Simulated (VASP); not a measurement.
# PC2 (Pnnm) in VASP: a series of runs, part 2 of 2

VASP 6.6.1. The steps go on from the part before.

### Step 4. Relaxation of cell and atoms, PBE

This run uses another cell than the first one, of 12.33 Å³/atom.

Input file INCAR:

```
SYSTEM = PC2
PREC     = Accurate       ! precision mode
ENCUT    = 600            ! plane-wave cutoff, eV
EDIFF    = 1E-7           ! SCF threshold, eV
ISMEAR   = 0              ! smearing method
SIGMA    = 0.1            ! smearing width, eV
LREAL    = .FALSE.        ! projectors in reciprocal space
LASPH    = .TRUE.         ! aspherical terms in the spheres
NELM     = 100            ! most SCF steps
ALGO     = Normal         ! electronic algorithm
ISIF     = 3              ! what is computed and relaxed
LWAVE    = .FALSE.        ! write WAVECAR
LCHARG   = .FALSE.        ! write CHGCAR
GGA      = PE             ! functional
IBRION   = 2              ! ionic algorithm
NSW      = 90             ! ionic steps
EDIFFG   = -0.04          ! ionic threshold
```

Input file KPOINTS:

```
Automatic mesh
0
G
  4 4 6
  0 0 0
```

Input file POSCAR:

```
PC2
1.0
    4.8556162900      0.0000000000      0.0000000000
    0.0000000000      5.5906630100      0.0000000000
    0.0000000000      0.0000000000      2.7243034800
P C
2 4
Direct
    0.0000000000      0.0000000000      0.0000000000
    0.5000000000      0.5000000000      0.5000000000
    0.1617000000      0.3727000100      0.0000000000
    0.8383000000      0.6272999900      0.0000000000
    0.6617000000      0.1272999900      0.5000000000
    0.3383000000      0.8727000100      0.5000000000
```

Potentials or basis: VASP PAW PBE potentials, release 64 (P, C).

Run with:

```
> cat potpaw_PBE.64/P/POTCAR potpaw_PBE.64/C/POTCAR > POTCAR
> mpirun -np 1 vasp_std > vasp.out
```

OUTCAR:

```text
SYSTEM = PC2
   PREC = Accurate
   ENCUT = 600
   EDIFF = 1E-7
   ISMEAR = 0
   LREAL = .FALSE.
   LASPH = .TRUE.
   NELM = 100
   ISIF = 3
   GGA = PE
   IBRION = 2
   NSW = 90
   EDIFFG = -0.04

 ion  position               nearest neighbor table
   1  0.000  0.000  0.000-   3 2.23   4 2.23   5 2.25   6 2.25   5 2.25   6 2.25
   2  0.500  0.500  0.500-   5 2.23   6 2.23   3 2.25   4 2.25   3 2.25   4 2.25
   3  0.162  0.373  0.000-   1 2.23   2 2.25   2 2.25
   4  0.838  0.627  0.000-   1 2.23   2 2.25   2 2.25
   5  0.662  0.127  0.500-   2 2.23   1 2.25   1 2.25
   6  0.338  0.873  0.500-   2 2.23   1 2.25   1 2.25

  LATTYP: Found a simple orthorhombic cell.
 ALAT       =     2.7243034800
 B/A-ratio  =     1.7823331085
 C/A-ratio  =     2.0521439887

  Lattice vectors:

 A1 = (   0.0000000000,   0.0000000000,   2.7243034800)
 A2 = (   4.8556162900,   0.0000000000,   0.0000000000)
 A3 = (   0.0000000000,   5.5906630100,   0.0000000000)

Analysis of symmetry for initial positions (statically):
=====================================================================
 Subroutine PRICEL returns:
 Original cell was already a primitive cell.

 Routine SETGRP: Setting up the symmetry group for a
 simple orthorhombic supercell.

 Subroutine GETGRP returns: Found  8 space group operations
 (whereof  4 operations were pure point group operations)
 out of a pool of  8 trial point group operations.

The static configuration has the point symmetry C_2h.
 The point group associated with its full space group is D_2h.

Analysis of symmetry for dynamics (positions and initial velocities):
=====================================================================
 Subroutine PRICEL returns:
 Original cell was already a primitive cell.

 Routine SETGRP: Setting up the symmetry group for a
 simple orthorhombic supercell.

 Subroutine GETGRP returns: Found  8 space group operations
 (whereof  4 operations were pure point group operations)
 out of a pool of  8 trial point group operations.

The dynamic configuration has the point symmetry C_2h.
[... 147 lines left out ...]

--------------------------------------- Ionic step        1  -------------------------------------------

 number of electron      26.0000001 magnetization

 Free energy of the ion-electron system (eV)
  ---------------------------------------------------
  ext. energy  EPLUGINS =         0.00000000
  ---------------------------------------------------
  free energy    TOTEN  =       -32.82351092 eV

  energy without entropy =      -32.80886826  energy(sigma->0) =      -32.81618959

------------------------ aborting loop because EDIFF is reached ----------------------------------------

  FORCE on cell =-STRESS in cart. coord.  units (eV):
  Direction    XX          YY          ZZ          XY          YZ          ZX
  --------------------------------------------------------------------------------------
  -------------------------------------------------------------------------------------
  Total      -25.3548511    -21.9743512     -4.7130674     -0.0000000      0.0000000      0.0000000
  in kB     -549.2985927   -476.0619636   -102.1059551     -0.0000000      0.0000000      0.0000000
  external PRESSURE =    -375.8221705 kB  Pullay stress =       0.0000000 kB
[... 101 lines left out ...]
  FREE ENERGIE OF THE ION-ELECTRON SYSTEM (eV)
  ---------------------------------------------------
  free  energy   TOTEN  =       -42.1052442991 eV

  energy  without entropy=      -42.0952814772  energy(sigma->0) =      -42.10026289

 E-fermi :   9.9102     XC(G=0): -12.4803

 val. band max:        9.8837489241   @ k =   0.5000   0.2500   0.1667
 cond. band min:       9.9583491937   @ k =   0.2500   0.2500   0.3333
 fundamental gap:      0.0746002696
 Fermi energy:         9.9101990015

 k-point     1 :       0.0000    0.0000    0.0000
  band No.  band energies     occupation
      1      -9.1859      2.00000
      2      -4.6489      2.00000
      3      -1.6941      2.00000
      4      -1.2410      2.00000
      5      -0.1753      2.00000
      6       2.3449      2.00000
[... 459 lines left out ...]
      6       1.0597      2.00000
[... 9 lines left out ...]
     16      15.3879      0.00000
     17      17.4584      0.00000

 [... further k-points ...]

[... ionic steps 4 to 14 ...]

--------------------------------------- Ionic step       15  -------------------------------------------

 number of electron      25.9999998 magnetization

------------------------ aborting loop because EDIFF is reached ----------------------------------------
[... 75 lines left out ...]
--------------------------------------- Ionic step       17  -------------------------------------------

 number of electron      25.9999998 magnetization

 Free energy of the ion-electron system (eV)
  ---------------------------------------------------
  ext. energy  EPLUGINS =         0.00000000
  ---------------------------------------------------
  free energy    TOTEN  =       -43.27665252 eV

  energy without entropy =      -43.26542590  energy(sigma->0) =      -43.27103921

 E-fermi :  10.0767     XC(G=0): -12.5109

 val. band max:       10.0716055909   @ k =   0.5000   0.2500   0.1667
 cond. band min:      10.1512977120   @ k =   0.2500   0.2500   0.3333
 fundamental gap:      0.0796921211
 Fermi energy:        10.0766820973

 k-point     1 :       0.0000    0.0000    0.0000
  band No.  band energies     occupation
      1      -9.1933      2.00000
      2      -4.6953      2.00000
      3      -1.5945      2.00000
      4      -1.1419      2.00000
      5       0.0451      2.00000
      6       2.2427      2.00000
[... 504 lines left out ...]
  FREE ENERGIE OF THE ION-ELECTRON SYSTEM (eV)
  ---------------------------------------------------
  free  energy   TOTEN  =       -43.2766525204 eV

  energy  without entropy=      -43.2654259040  energy(sigma->0) =      -43.27103921

 reached required accuracy - stopping structural energy minimisation
```

Run time: 6.7 min. Hardware: 1 thread of Intel Xeon Platinum 8375C at 2.90GHz (Ice Lake), shared host; peak memory 0.22 GiB.

Results:

```yaml
Free_energy: -43.2767 eV
Relaxed_volume: 8.10 Å³/atom
Relaxed_cell: a = 3.729 Å, b = 4.587 Å, c = 2.842 Å, α = 90.00°, β = 90.00°, γ = 90.00°
Space_group_after_relaxing_to_0.1_Å: Pnnm (No. 58)
Pressure_after_relaxing: 0.6 GPa
Largest_force_after_relaxing: 0.025 eV/Å
Band_gap_on_the_k_mesh: zero (bands 13 and 14 overlap by 5.90 eV)
```

Forces in eV/Å, atoms in the order of the input:
```
P    0.000  0.000  0.000
P    0.000  0.000  0.000
C    0.023 -0.011  0.000
C   -0.023  0.011  0.000
C    0.023  0.011  0.000
C   -0.023 -0.011  0.000
```

Stress tensor (GPa, compression positive):
```
0.47 0.00 0.00
0.00 0.77 0.00
0.00 0.00 0.55
```

Final structure:
```yaml
crystal:
  lattice:
    - [3.72947, 0.00000, 0.00000]
    - [0.00000, 4.58732, 0.00000]
    - [0.00000, 0.00000, 2.84231]
  atoms:
    - { symbol: P, position: [0.00000, 0.00000, 0.00000] }
    - { symbol: P, position: [0.50000, 0.50000, 0.50000] }
    - { symbol: C, position: [0.14985, 0.40671, 0.00000] }
    - { symbol: C, position: [0.85015, 0.59329, 0.00000] }
    - { symbol: C, position: [0.64985, 0.09329, 0.50000] }
    - { symbol: C, position: [0.35015, 0.90671, 0.50000] }
```

Caveat: the k points lie up to 0.42 Å⁻¹ apart in the final cell, too coarse for converged energies and pressures of a metal; the volume moved by over 15 % at a fixed basis, so the end points are rough.

### Step 5. Relaxation of cell and atoms, PBE

This run uses another cell than the first one, of 8.12 Å³/atom.

Input file INCAR:

```
PREC     = Accurate       # precision mode
ENCUT    = 600            # plane-wave cutoff, eV
EDIFF    = 1E-6           # SCF threshold, eV
ISMEAR   = 0              # smearing method
SIGMA    = 0.1            # smearing width, eV
LREAL    = False          # projectors in reciprocal space
LASPH    = True           # aspherical terms in the spheres
NELM     = 60             # most SCF steps
ALGO     = Normal         # electronic algorithm
ISIF     = 3              # what is computed and relaxed
LWAVE    = False          # write WAVECAR
LCHARG   = False          # write CHGCAR
GGA      = PE             # functional
IBRION   = 2              # ionic algorithm
NSW      = 100            # ionic steps
EDIFFG   = -0.01          # ionic threshold
```

Input file KPOINTS:

```
Automatic mesh
0
Gamma
  10 8 14
```

Input file POSCAR:

```
PC2
1.0
    3.7441903088      0.0000000000      0.0000000000
    0.0000000000      4.5793811781      0.0000000000
    0.0000000000      0.0000000000      2.8418871534
P C
2 4
Direct
    0.0000000000      0.0000000000      0.0000000000
    0.5000000000      0.5000000000      0.5000000000
    0.1496670854      0.4068361530      0.0000000000
    0.8503329146      0.5931638470      0.0000000000
    0.6496670854      0.0931638470      0.5000000000
    0.3503329146      0.9068361530      0.5000000000
```

Potentials or basis: VASP PAW PBE potentials, release 64 (P, C).

Run with:

```
> cat potpaw_PBE.64/P/POTCAR potpaw_PBE.64/C/POTCAR > POTCAR
> mpirun -np 1 vasp_std > vasp.out
```

OUTCAR:

```text
PREC = Accurate
   ENCUT = 600
   EDIFF = 1E-6
   ISMEAR = 0
   LREAL = False
   LASPH = True
   NELM = 60
   ISIF = 3
   GGA = PE
   IBRION = 2
   NSW = 100
   EDIFFG = -0.01

 ion  position               nearest neighbor table
   1  0.000  0.000  0.000-   3 1.95   4 1.95   5 1.98   6 1.98   5 1.98   6 1.98
   2  0.500  0.500  0.500-   5 1.95   6 1.95   3 1.98   4 1.98   3 1.98   4 1.98
   3  0.150  0.407  0.000-   4 1.41   1 1.95   2 1.98   2 1.98
   4  0.850  0.593  0.000-   3 1.41   1 1.95   2 1.98   2 1.98
   5  0.650  0.093  0.500-   6 1.41   2 1.95   1 1.98   1 1.98
   6  0.350  0.907  0.500-   5 1.41   2 1.95   1 1.98   1 1.98

  LATTYP: Found a simple orthorhombic cell.
 ALAT       =     2.8418871534
 B/A-ratio  =     1.3175014020
 C/A-ratio  =     1.6113874095

  Lattice vectors:

 A1 = (   0.0000000000,   0.0000000000,   2.8418871534)
 A2 = (   3.7441903088,   0.0000000000,   0.0000000000)
 A3 = (   0.0000000000,   4.5793811781,   0.0000000000)

Analysis of symmetry for initial positions (statically):
=====================================================================
 Subroutine PRICEL returns:
 Original cell was already a primitive cell.

 Routine SETGRP: Setting up the symmetry group for a
 simple orthorhombic supercell.

 Subroutine GETGRP returns: Found  8 space group operations
 (whereof  4 operations were pure point group operations)
 out of a pool of  8 trial point group operations.

The static configuration has the point symmetry C_2h.
 The point group associated with its full space group is D_2h.

Analysis of symmetry for dynamics (positions and initial velocities):
=====================================================================
 Subroutine PRICEL returns:
 Original cell was already a primitive cell.

 Routine SETGRP: Setting up the symmetry group for a
 simple orthorhombic supercell.

[... 136 lines left out ...]
  Thomas-Fermi vector in A             =   2.457112
   LORBIT       =      0    0 simple, 1 ext, 2 COOP (PROOUT), +10 PAW based schemes
   GGA     = PE    functional components
   LHFCALC =     F    Hartree Fock is set to
   AEXX    =    0.0000 exact exchange contribution
   IVDW    =     0    specifies the selected vdW correction
   LEPSILON=     F    determine dielectric tensor
   LRPA    =     F    only Hartree local field effects (RPA)
 conjugate gradient relaxation of ions
 non-spin polarized calculation
 Gauss-broadening in eV      SIGMA  =   0.10
  energy-cutoff  :      600.00
  volume of cell :       48.73
 maximum number of plane-waves:      1656
 NGX is ok and might be reduce to    30

--------------------------------------- Ionic step        1  -------------------------------------------

 number of electron      26.0000000 magnetization

 Free energy of the ion-electron system (eV)
  ---------------------------------------------------
  ext. energy  EPLUGINS =         0.00000000
  ---------------------------------------------------
  free energy    TOTEN  =       -43.25961956 eV

  energy without entropy =      -43.25445836  energy(sigma->0) =      -43.25703896

------------------------ aborting loop because EDIFF is reached ----------------------------------------

  FORCE on cell =-STRESS in cart. coord.  units (eV):
  Direction    XX          YY          ZZ          XY          YZ          ZX
  --------------------------------------------------------------------------------------
  -------------------------------------------------------------------------------------
  Total        0.0130502     -0.2608210     -0.0165512     -0.0000000      0.0000000      0.0000000
  in kB        0.4290967     -8.5759369     -0.5442115     -0.0000000      0.0000000      0.0000000
  external PRESSURE =      -2.8970172 kB  Pullay stress =       0.0000000 kB
[... 147 lines left out ...]
--------------------------------------- Ionic step        5  -------------------------------------------

 number of electron      26.0000000 magnetization

 Free energy of the ion-electron system (eV)
  ---------------------------------------------------
  ext. energy  EPLUGINS =         0.00000000
  ---------------------------------------------------
  free energy    TOTEN  =       -43.25996523 eV

  energy without entropy =      -43.25487509  energy(sigma->0) =      -43.25742016

 E-fermi :   9.9396     XC(G=0): -12.5104

 val. band max:        9.9371304881   @ k =   0.1000   0.1250   0.2857
 cond. band min:       9.9608029209   @ k =   0.4000   0.1250   0.1429
 fundamental gap:      0.0236724328
 Fermi energy:         9.9396129543

 k-point     1 :       0.0000    0.0000    0.0000
  band No.  band energies     occupation
      1      -9.1921      2.00000
      2      -4.6342      2.00000
      3      -1.5947      2.00000
      4      -1.2038      2.00000
      5      -0.0098      2.00000
      6       2.2454      2.00000
[... 457 lines left out ...]
      4      -4.7634      2.00000
      5       3.8181      2.00000
      6       3.8181      2.00000
[... 9 lines left out ...]
     16      13.7579      0.00000
     17      17.1053      0.00000

 [... further k-points ...]
[... 5 lines left out ...]
  --------------------------------------------------------------------------------------
  -------------------------------------------------------------------------------------
  Total        0.0271009      0.0194017     -0.0008727     -0.0000000      0.0000000      0.0000000
  in kB        0.8926430      0.6390472     -0.0287444     -0.0000000      0.0000000      0.0000000
  external PRESSURE =       0.5009819 kB  Pullay stress =       0.0000000 kB
[... 21 lines left out ...]
  FREE ENERGIE OF THE ION-ELECTRON SYSTEM (eV)
  ---------------------------------------------------
  free  energy   TOTEN  =       -43.2599652331 eV

  energy  without entropy=      -43.2548750873  energy(sigma->0) =      -43.25742016

 reached required accuracy - stopping structural energy minimisation
```

OSZICAR:

```text
N       E                     dE             d eps       ncg     rms          rms(c)
DAV:   1     0.909362702658E+02    0.90936E+02   -0.14710E+04  8160   0.159E+03
DAV:   2    -0.413374771410E+02   -0.13227E+03   -0.12989E+03 11029   0.255E+02
DAV:   3    -0.460138127725E+02   -0.46763E+01   -0.46303E+01 10945   0.504E+01
DAV:   4    -0.460529907535E+02   -0.39178E-01   -0.39039E-01 11041   0.484E+00
[... 31 lines left out ...]
DAV:   1    -0.432599797905E+02   -0.11034E-03   -0.68038E-03  8414   0.677E-01    0.309E-02
DAV:   2    -0.432599749862E+02    0.48043E-05   -0.18658E-04 11703   0.102E-01    0.245E-02
DAV:   3    -0.432599669793E+02    0.80069E-05   -0.12144E-05  9811   0.260E-02    0.115E-02
DAV:   4    -0.432599654526E+02    0.15267E-05   -0.36846E-06  8293   0.137E-02    0.219E-03
DAV:   5    -0.432599652331E+02    0.21954E-06   -0.28259E-07  4780   0.409E-03
   5 F= -.43259965E+02 E0= -.43257420E+02  d E =-.313444E-04
```

It took 6.1 min on 1 thread of Intel Xeon Platinum 8375C at 2.90GHz (Ice Lake), shared host; peak memory 0.32 GiB.

What came out:

```yaml
Free_energy: -43.2600 eV
Relaxed_volume: 8.11 Å³/atom
Relaxed_cell: a = 3.744 Å, b = 4.572 Å, c = 2.842 Å, α = 90.00°, β = 90.00°, γ = 90.00°
Space_group_after_relaxing_to_0.1_Å: Pnnm (No. 58)
Energy_gained_by_relaxing: 0.1 meV/atom
Ionic_steps: 5
Pressure_after_relaxing: 0.1 GPa
Largest_force_after_relaxing: 0.007 eV/Å
Band_gap_on_the_k_mesh: zero (bands 13 and 14 overlap by 5.91 eV)
```

Forces in eV/Å, atoms in the order of the input:
```
P    0.000  0.000  0.000
P    0.000  0.000  0.000
C   -0.003 -0.006  0.000
C    0.003  0.006  0.000
C   -0.003  0.006  0.000
C    0.003 -0.006  0.000
```

Stress tensor (GPa, compression positive):
```
0.09 0.00 0.00
0.00 0.06 0.00
0.00 0.00 0.00
```

The path:
| step | energy change (eV) | largest force (eV/Å) | pressure (GPa) | volume (Å³) |
| --- | --- | --- | --- | --- |
| 1 | 0.0000 | 0.0471 | -0.29 | 48.73 |
| 2 | -0.0002 | 0.0598 | 0.01 | 48.62 |
| 3 | -0.0003 | 0.0278 | -0.10 | 48.66 |
| 4 | -0.0003 | 0.0462 | 0.31 | 48.61 |
| 5 | -0.0003 | 0.0065 | 0.05 | 48.64 |

Final structure:
```
CELL_PARAMETERS angstrom
3.74410 0.00000 0.00000
0.00000 4.57202 0.00000
0.00000 0.00000 2.84158
ATOMIC_POSITIONS crystal
P 0.00000 0.00000 0.00000
P 0.50000 0.50000 0.50000
C 0.14965 0.40652 0.00000
C 0.85035 0.59348 0.00000
C 0.64965 0.09348 0.50000
C 0.35035 0.90652 0.50000
```

Levels at points of the mesh, in eV from the Fermi level:
```tsv
k point	band 10	band 11	band 12	band 13	band 14	band 15	band 16	band 17
(0.00, 0.00, 0.00)	-3.60	-1.54	0.99	2.47	2.67	3.26	5.37	5.79
(0.50, 0.00, 0.00)	-2.68	-0.64	-0.64	0.40	0.40	5.96	5.96	7.17
(0.00, 0.50, 0.00)	-3.59	-2.00	-2.00	2.94	2.94	4.62	4.62	7.03
(0.50, 0.50, 0.00)	-2.35	-1.96	-1.96	-0.88	-0.88	3.54	3.54	7.27
(0.00, 0.00, 0.50)	-5.81	-2.66	-2.66	-1.78	-1.78	3.78	3.78	5.12
(0.50, 0.00, 0.50)	-6.57	-3.62	-3.62	1.19	1.19	7.24	7.24	7.41
(0.00, 0.50, 0.50)	-4.35	-3.28	-3.28	-2.97	-2.97	1.13	1.13	8.57
(0.50, 0.50, 0.50)	-3.60	-1.28	-1.28	-0.23	-0.23	5.37	5.37	7.05
```

### Step 6. Summary

| task | cell | k mesh | cutoff (eV) | gap on the mesh (eV) | pressure (GPa) | relaxed volume (Å³/atom) | largest force (eV/Å) |
| --- | --- | --- | --- | --- | --- | --- | --- |
| relaxation of cell and atoms | relaxed from a = 3.732, b = 4.594, c = 2.850 Å, 6 atoms, atomic positions A | 6 × 4 × 6 | 600 | none | 0.3 | 8.10 | 0.03 |
| single point | a = 3.747, b = 4.576, c = 2.844 Å, 6 atoms, atomic positions B | 10 × 8 × 14 | 520 | none | -0.2 | - | 0.08 |
| relaxation of cell and atoms | relaxed from a = 4.856, b = 5.591, c = 2.724 Å, 6 atoms, atomic positions C | 4 × 4 × 6 | 600 | none | 0.6 | - | 0.03 |
| relaxation of cell and atoms | relaxed from a = 3.744, b = 4.579, c = 2.842 Å, 6 atoms, atomic positions A | 10 × 8 × 14 | 600 | none | 0.1 | 8.11 | 0.01 |

Alike in all rows: level PBE; potentials or basis VASP PAW PBE potentials, release 64 (P, C); no spin polarisation; smearing gaussian 0.1 eV.

Caveats: some runs use coarse meshes; the volume moved by over 15 % at a fixed basis, so the end points are rough (at least some runs).

Total energies depend on the potentials used, so only differences within one code and one set of settings carry meaning.

The gap in the log of VASP goes by the Fermi energy; the results here count the filled bands.